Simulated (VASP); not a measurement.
# FeIBr in VASP: further runs

FeIBr is run at these levels: PBE, PBEsol, LDA; tasks: relaxation of cell and atoms.

Everything below comes from runs of VASP 6.6.1. Logs are shortened: lines on timing, memory, paths and dates and some standing lists are left out, and cuts for length are marked.

### 1 The cell of the first run

The cell holds a slab with vacuum, 3 atoms: a = 3.839 Å, b = 3.839 Å, c = 18.000 Å, α = 90.00°, β = 90.00°, γ = 120.00°.

### 2 Relaxation of cell and atoms, PBE

Input file INCAR:

```
SYSTEM = FeIBr
  PREC = Accurate
  ENCUT = 500
  EDIFF = 1E-7
  ISMEAR = -1
  SIGMA = 0.02
  LREAL = .False.
  LASPH = .True.
  NELM = 120
  ALGO = Normal
  ISIF = 3
  LWAVE = .False.
  LCHARG = .False.
  LDIPOL = .True.
  IDIPOL = 3
  DIPOL = 0.5 0.5 0.500
  GGA = PE
  IBRION = 2
  NSW = 80
  EDIFFG = -0.005
  GGA_COMPAT = .False.
  NELMIN = 4
  NELMDL = -8
  LATTICE_CONSTRAINTS = .TRUE. .TRUE. .FALSE.
```

Input file KPOINTS:

```
Automatic mesh
0
Gamma
  12 12 1
  0 0 0
```

Input file POSCAR:

```
FeIBr
1.0
    3.8392199200      0.0000000000      0.0000000000
   -1.9196099600      3.3248619814      0.0000000000
    0.0000000000      0.0000000000     18.0000000000
Fe Br I
1 1 1
Direct
    0.0000000000      0.0000000000      0.5000000000
    0.3333333333      0.6666666667      0.5866678362
    0.6666666667      0.3333333333      0.4133321638
```

Potentials or basis: VASP PAW PBE potentials, release 64 (Fe, Br, I).

On the command line:

```sh
$ cat potpaw_PBE.64/Fe/POTCAR potpaw_PBE.64/Br/POTCAR potpaw_PBE.64/I/POTCAR > POTCAR
$ mpirun -np 1 vasp_std > vasp.out
```

OUTCAR:

```text
SYSTEM = FeIBr
   PREC = Accurate
   ENCUT = 500
   EDIFF = 1E-7
   ISMEAR = -1
   LREAL = .False.
   LASPH = .True.
   NELM = 120
   ISIF = 3
   GGA = PE
   IBRION = 2
   NSW = 80
   EDIFFG = -0.005
   NELMIN = 4
   NELMDL = -8

 ion  position               nearest neighbor table
   1  0.000  0.000  0.500-   2 2.71   3 2.71   2 2.71   3 2.71   3 2.71   2 2.71
   2  0.333  0.667  0.587-   1 2.71   1 2.71   1 2.71
   3  0.667  0.333  0.413-   1 2.71   1 2.71   1 2.71

  LATTYP: Found a hexagonal cell.
 ALAT       =     3.8392199200
 C/A-ratio  =     4.6884524396

  Lattice vectors:

 A1 = (   3.8392199200,   0.0000000000,   0.0000000000)
 A2 = (  -1.9196099600,   3.3248619814,   0.0000000000)
 A3 = (   0.0000000000,   0.0000000000,  18.0000000000)

Analysis of symmetry for initial positions (statically):
=====================================================================
 Subroutine PRICEL returns:
 Original cell was already a primitive cell.

 Routine SETGRP: Setting up the symmetry group for a
 hexagonal supercell.

 Subroutine GETGRP returns: Found  6 space group operations
 (whereof  6 operations were pure point group operations)
 out of a pool of 24 trial point group operations.

The static configuration has the point symmetry C_3v.

Analysis of symmetry for dynamics (positions and initial velocities):
=====================================================================
 Subroutine PRICEL returns:
 Original cell was already a primitive cell.

 Routine SETGRP: Setting up the symmetry group for a
 hexagonal supercell.

 Subroutine GETGRP returns: Found  6 space group operations
 (whereof  6 operations were pure point group operations)
 out of a pool of 24 trial point group operations.

The dynamic configuration has the point symmetry C_3v.

 Subroutine INISYM returns: Found  6 space group operations
 (whereof  6 operations are pure point group operations),
 and found     1 'primitive' translations

----------------------------------------------------------------------------------------

                                     Primitive cell

  volume of cell :     229.7678

  direct lattice vectors                    reciprocal lattice vectors
     3.839219920  0.000000000  0.000000000     0.260469580  0.150382182  0.000000000
    -1.919609960  3.324861981  0.000000000     0.000000000  0.300764364  0.000000000
     0.000000000  0.000000000 18.000000000     0.000000000  0.000000000  0.055555556

  length of vectors
     3.839219920  3.839219920 18.000000000     0.300764364  0.300764364  0.055555556

  position of ions in fractional coordinates (direct lattice)
     0.000000000  0.000000000  0.500000000
     0.333333333  0.666666667  0.586667836
     0.666666667  0.333333333  0.413332164

  ion indices of the primitive-cell ions
   primitive index   ion index
                 1           1
                 2           2
                 3           3

----------------------------------------------------------------------------------------

 KPOINTS: Automatic mesh

Automatic generation of k-mesh.
 Grid dimensions read from file:
 generate k-points for:   12   12    1

 Generating k-lattice:

  Cartesian coordinates                     Fractional coordinates (reciprocal lattice)
     0.021705798  0.012531849  0.000000000     0.083333333  0.000000000  0.000000000
     0.000000000  0.025063697  0.000000000     0.000000000  0.083333333  0.000000000
     0.000000000  0.000000000  0.055555556     0.000000000  0.000000000  1.000000000

  Length of vectors
     0.025063697  0.025063697  0.055555556

  Shift w.r.t. Gamma in fractional coordinates (k-lattice)
     0.000000000  0.000000000  0.000000000

 Subroutine IBZKPT returns following result:
 ===========================================

 Found     19 irreducible k-points:

 Following reciprocal coordinates:
            Coordinates               Weight
  0.000000  0.000000  0.000000      1.000000
  0.083333  0.000000  0.000000      6.000000
  0.166667  0.000000  0.000000      6.000000
  0.250000  0.000000  0.000000      6.000000
  0.333333  0.000000  0.000000      6.000000
  0.416667  0.000000  0.000000      6.000000
[... 11 lines left out ...]
  0.333333  0.250000  0.000000     12.000000
  0.333333  0.333333  0.000000      2.000000
   k-points           NKPTS =     19   k-points in BZ     NKDIM =     19   number of bands    NBANDS=     15
   number of dos      NEDOS =    301   number of ions     NIONS =      3
   total plane-waves  NPLWV = 109760
   dimension x,y,z NGX =    28 NGY =   28 NGZ =  140
   dimension x,y,z NGXF=    56 NGYF=   56 NGZF=  280
   ions per type =               1   1   1
   NGX,Y,Z   is equivalent  to a cutoff of  12.12, 12.12, 12.93 a.u.
   NGXF,Y,Z  is equivalent  to a cutoff of  24.25, 24.25, 25.86 a.u.
 SYSTEM =  FeIBr
   PREC   = accura    normal or accurate (medium, high low for compatibility)
   ISTART =      0    job   : 0-new  1-cont  2-samecut
   ICHARG =      2    charge: 1-file 2-atom 10-const
   ISPIN  =      1    spin polarized calculation?
   LNONCOLLINEAR =      F non collinear calculations
   LSORBIT =      F    spin-orbit coupling
   LASPH  =      T    aspherical Exc in radial PAW
   ENCUT  =  500.0 eV  36.75 Ry    6.06 a.u.   7.00  7.00 32.82*2*pi/ulx,y,z
   NELM   =    120;   NELMIN=  4; NELMDL= -8     # of ELM steps
   EDIFF  = 0.1E-06   stopping-criterion for ELM
   LREAL  =      F    real-space projection
   EDIFFG = -.5E-02   stopping-criterion for IOM
   NSW    =     80    number of steps for IOM
   IBRION =      2    ionic relax: 0-MD 1-quasi-New 2-CG
   NFREE  =      1    steps in history (QN), initial steepest desc. (CG)
   ISIF   =      3    stress and relaxation
   ISYM   =      2    0-nonsym 1-usesym 2-fastsym
   POTIM  = 0.5000    time-step for ionic-motion
   TEBEG  =    0.0;   TEEND  =   0.0 temperature during run
   PSTRESS=    0.0 pullay stress
   NELECT =      22.0000    total number of electrons
   NUPDOWN=      -1.0000    fix difference up-down
   EMIN   =  10.00;   EMAX   =-10.00  energy-range for DOS
   EFERMI =   0.00;   METHOD = LEGACY
   ISMEAR =    -1;   SIGMA  =   0.02  broadening in eV -4-tet -1-fermi 0-gaus
   EFERMI_NEDOS =   21; number of points for ismear=-14 and -15
   IALGO  =     38    algorithm
   IMIX   =      4    mixing-type and parameters
     AMIX     =   0.40;   BMIX     =  1.00
     AMIX_MAG =   1.60;   BMIX_MAG =  1.00
  volume/ion in A,a.u.               =      76.59       516.85
  Fermi-wavevector in a.u.,A,eV,Ry     =   0.748950  1.415310  7.631858  0.560926
  Thomas-Fermi vector in A             =   1.845356
   LORBIT       =      0    0 simple, 1 ext, 2 COOP (PROOUT), +10 PAW based schemes
   GGA     = PE    functional components
   LHFCALC =     F    Hartree Fock is set to
   AEXX    =    0.0000 exact exchange contribution
   IVDW    =     0    specifies the selected vdW correction
   LEPSILON=     F    determine dielectric tensor
   LRPA    =     F    only Hartree local field effects (RPA)
 conjugate gradient relaxation of ions
 non-spin polarized calculation
  energy-cutoff  :      500.00
  volume of cell :      229.77
 maximum number of plane-waves:      5861
 NGX is ok and might be reduce to    28
   NGX = 13   NGY = 13   NGZ = 65

--------------------------------------- Ionic step        1  -------------------------------------------

 number of electron      21.9999998 magnetization

 Free energy of the ion-electron system (eV)
  ---------------------------------------------------
  ext. energy  EPLUGINS =         0.00000000
  ---------------------------------------------------
  free energy    TOTEN  =       -11.11325653 eV

  energy without entropy =      -11.11325588  energy(sigma->0) =      -11.11325620

------------------------ aborting loop because EDIFF is reached ----------------------------------------

  FORCE on cell =-STRESS in cart. coord.  units (eV):
  Direction    XX          YY          ZZ          XY          YZ          ZX
  --------------------------------------------------------------------------------------
  -------------------------------------------------------------------------------------
  Total       -2.8005825     -2.8005825     -4.6283973     -0.0000000      0.0000000     -0.0000000
  in kB      -19.5285427    -19.5285427    -32.2739480     -0.0000000      0.0000000     -0.0000000
  external PRESSURE =     -23.7770111 kB  Pullay stress =       0.0000000 kB
[... 92 lines left out ...]
  FREE ENERGIE OF THE ION-ELECTRON SYSTEM (eV)
  ---------------------------------------------------
  free  energy   TOTEN  =       -11.4266293326 eV

  energy  without entropy=      -11.4266292992  energy(sigma->0) =      -11.42662932

[... ionic steps 4 to 10 ...]

--------------------------------------- Ionic step       11  -------------------------------------------

 number of electron      21.9999998 magnetization

------------------------ aborting loop because EDIFF is reached ----------------------------------------

  FORCE on cell =-STRESS in cart. coord.  units (eV):
  Direction    XX          YY          ZZ          XY          YZ          ZX
  --------------------------------------------------------------------------------------
  -------------------------------------------------------------------------------------
  Total       -0.0009152     -0.0009152     -0.0246935      0.0000000      0.0000000      0.0000000
  in kB       -0.0067033     -0.0067033     -0.1808654      0.0000000      0.0000000      0.0000000
  external PRESSURE =      -0.0647574 kB  Pullay stress =       0.0000000 kB
[... 59 lines left out ...]
  energy  without entropy=      -11.5484971050  energy(sigma->0) =      -11.54849711

--------------------------------------- Ionic step       13  -------------------------------------------

 number of electron      21.9999998 magnetization

 dipolmoment           0.000000      0.000000      0.055689 electrons x Angstroem

 Free energy of the ion-electron system (eV)
  ---------------------------------------------------
  ext. energy  EPLUGINS =         0.00000000
  ---------------------------------------------------
  free energy    TOTEN  =       -11.54850158 eV

  energy without entropy =      -11.54850158  energy(sigma->0) =      -11.54850158

 E-fermi :  -1.1481     XC(G=0):  -3.7154

 val. band max:       -1.5324638927   @ k =   0.2500   0.0000   0.0000
 cond. band min:      -0.7774323913   @ k =   0.2500   0.2500   0.0000
 fundamental gap:      0.7550315015
 Fermi energy:        -1.1480528313

 k-point     1 :       0.0000    0.0000    0.0000
  band No.  band energies     occupation
      1     -17.5631      2.00000
      2     -15.7267      2.00000
      3      -7.0243      2.00000
      4      -5.2104      2.00000
      5      -5.2104      2.00000
      6      -3.8787      2.00000
      7      -3.2215      2.00000
      8      -3.2215      2.00000
      9      -2.1703      2.00000
     10      -2.1703      2.00000
     11      -1.7363      2.00000
     12       0.0189      0.00000
     13       0.0189      0.00000
     14       1.8664      0.00000
     15       2.7776      0.00000
[... 309 lines left out ...]
      1     -16.8811      2.00000
      2     -14.8732      2.00000
      3      -7.2243      2.00000
      4      -6.9180      2.00000
      5      -6.5549      2.00000
      6      -5.4667      2.00000
      7      -4.8170      2.00000
      8      -4.6354      2.00000
      9      -1.9856      2.00000
     10      -1.6495      2.00000
     11      -1.6226      2.00000
     12      -0.7577      0.00000
     13      -0.4628      0.00000
     14       3.5274      0.00000
     15       4.4552      0.00000

------------------------ aborting loop because EDIFF is reached ----------------------------------------

 vacuum level on the upper side and lower side of the slab       (xc-potential included)         0.384        -0.426

  FORCE on cell =-STRESS in cart. coord.  units (eV):
  Direction    XX          YY          ZZ          XY          YZ          ZX
  --------------------------------------------------------------------------------------
  -------------------------------------------------------------------------------------
  Total        0.0088112      0.0088112      0.0075410      0.0000000      0.0000000      0.0000000
  in kB        0.0645275      0.0645275      0.0552253      0.0000000      0.0000000      0.0000000
  external PRESSURE =       0.0614268 kB  Pullay stress =       0.0000000 kB

 VOLUME and BASIS-vectors are now :
 -----------------------------------------------------------------------------
  energy-cutoff  :      500.00
  volume of cell :      218.78
      direct lattice vectors                 reciprocal lattice vectors
     3.746277720  0.000000000  0.000000000     0.266931625  0.154113046  0.000000000
    -1.873138860  3.244371675  0.000000000    -0.000000000  0.308226091  0.000000000
     0.000000000  0.000000000 18.000000000     0.000000000  0.000000000  0.055555556
[... 9 lines left out ...]
  FREE ENERGIE OF THE ION-ELECTRON SYSTEM (eV)
  ---------------------------------------------------
  free  energy   TOTEN  =       -11.5485015839 eV

  energy  without entropy=      -11.5485015827  energy(sigma->0) =      -11.54850158

 reached required accuracy - stopping structural energy minimisation

 vacuum level on the upper side and lower side of the slab         3.539         2.707
```

Wall time 15 min (1 thread of AMD EPYC 7R13 (Zen 3), shared host); peak memory 0.36 GiB.

Results:

| Item | Value |
| --- | --- |
| Free energy | -11.5485 eV |
| Relaxed cell | a = 3.746 Å, b = 3.746 Å, c = 18.000 Å, α = 90.00°, β = 90.00°, γ = 120.00° |
| Space group after relaxing (to 0.1 Å) | P3m1 (No. 156) |
| Energy gained by relaxing | 145.1 meV/atom |
| Ionic steps | 13 |
| Largest force after relaxing | 0.003 eV/Å |
| Band gap on the k mesh | 0.76 eV (least direct gap 0.78 eV) |

Forces in eV/Å, atoms in the order of the input:
```
Fe   0.000  0.000  0.000
Br   0.000  0.000  0.003
I    0.000  0.000 -0.003
```

The path:
| step | energy change (eV) | largest force (eV/Å) | pressure (GPa) | volume (Å³) |
| --- | --- | --- | --- | --- |
| 1 | 0.0000 | 1.5865 | -2.38 | 229.77 |
| 2 | -0.3030 | 0.8989 | -0.53 | 209.54 |
| 3 | -0.3134 | 0.6822 | 0.05 | 205.42 |
| 4 | -0.3829 | 0.4433 | 0.11 | 209.50 |
| 5 | -0.4287 | 0.2612 | 0.27 | 216.42 |
| 6 | -0.4328 | 0.1037 | -0.24 | 220.89 |
| 7 | -0.4341 | 0.1040 | -0.08 | 219.39 |
| 8 | -0.4352 | 0.0283 | -0.02 | 218.77 |
| 9 | -0.4352 | 0.0119 | 0.00 | 218.59 |
| 10 | -0.4352 | 0.0133 | 0.00 | 218.61 |
| 11 | -0.4352 | 0.0088 | -0.01 | 218.75 |
| 12 | -0.4352 | 0.0070 | -0.01 | 218.86 |
| 13 | -0.4352 | 0.0033 | 0.01 | 218.78 |

Final structure:
```xyz
3
Lattice="3.7463 0.0000 0.0000 -1.8731 3.2444 0.0000 0.0000 0.0000 18.0000" Properties=species:S:1:pos:R:3 pbc="T T T"
Fe    3.7463    0.0000    9.0029
Br    0.0000    2.1629   10.3451
I     1.8731    1.0815    7.6519
```

Caveat: the relaxation moved the vacuum too, so the length across it says nothing of the material; spin-orbit coupling is left out, which moves the levels of the heavy elements; the run has no spin polarisation.

(Continued in part 2 of 2.)
